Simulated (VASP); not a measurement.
TiCo2:

```
Ti Co
1.0
     0.00000    3.35200    3.35200
     3.35200    0.00000    3.35200
     3.35200    3.35200    0.00000
Ti Co
2 4
Direct
  0.50000 0.50000 0.50000
  0.75000 0.75000 0.75000
  0.12500 0.12500 0.12500
  0.62500 0.12500 0.12500
  0.12500 0.12500 0.62500
  0.12500 0.62500 0.12500
```

```yaml
Program: VASP 6.6.1
Task: relaxation of cell and atoms
Functional: PBEsol
Potentials_or_basis: VASP PAW PBE potentials, release 64 (Ti_sv, Co_sv)
Cutoff: 690 eV
k_mesh: 6 × 6 × 6
Occupations: gaussian, width 0.1 eV
Spin: collinear spin, ferrimagnetic start
Starting_moments: "[-0.33, -0.33, 0.85, 0.85, 0.85, 0.85] μB"
```

At the start: pressure -12.1 GPa; volume 12.55 Å³/atom.

How do energy, volume and symmetry change on relaxing?

Over 3 steps the energy falls by 37.5 meV/atom and the volume is 11.71 Å³/atom (-6.8 %); space group Fd-3m (No. 227, to 0.1 Å) before and after; moment 0.01 μB per cell.

Step by step:
```csv
step,energy change (eV),largest force (eV/Å),pressure (GPa),volume (Å³)
1,0.0000,0.0000,-12.07,75.33
2,0.0422,0.0000,19.13,65.48
3,-0.2248,0.0000,0.03,70.23
```

Final structure:
```
CELL_PARAMETERS angstrom
0.00000 3.27470 3.27470
3.27470 0.00000 3.27470
3.27470 3.27470 0.00000
ATOMIC_POSITIONS crystal
Ti 0.50000 0.50000 0.50000
Ti 0.75000 0.75000 0.75000
Co 0.12500 0.12500 0.12500
Co 0.62500 0.12500 0.12500
Co 0.12500 0.12500 0.62500
Co 0.12500 0.62500 0.12500
```

Caveat: the moments typed at the start vanished in this run; the PAW data sets were made with another functional, which shifts forces and pressure a little.

Time and hardware: the PBEsol cell relaxation behind this (6 atoms in its input) took 12 min of wall time on one MPI rank of Intel Xeon 6975P-C (Granite Rapids). Launch command: `mpirun -np 1 vasp_std > vasp.out`. The host was shared, so the time is rough.
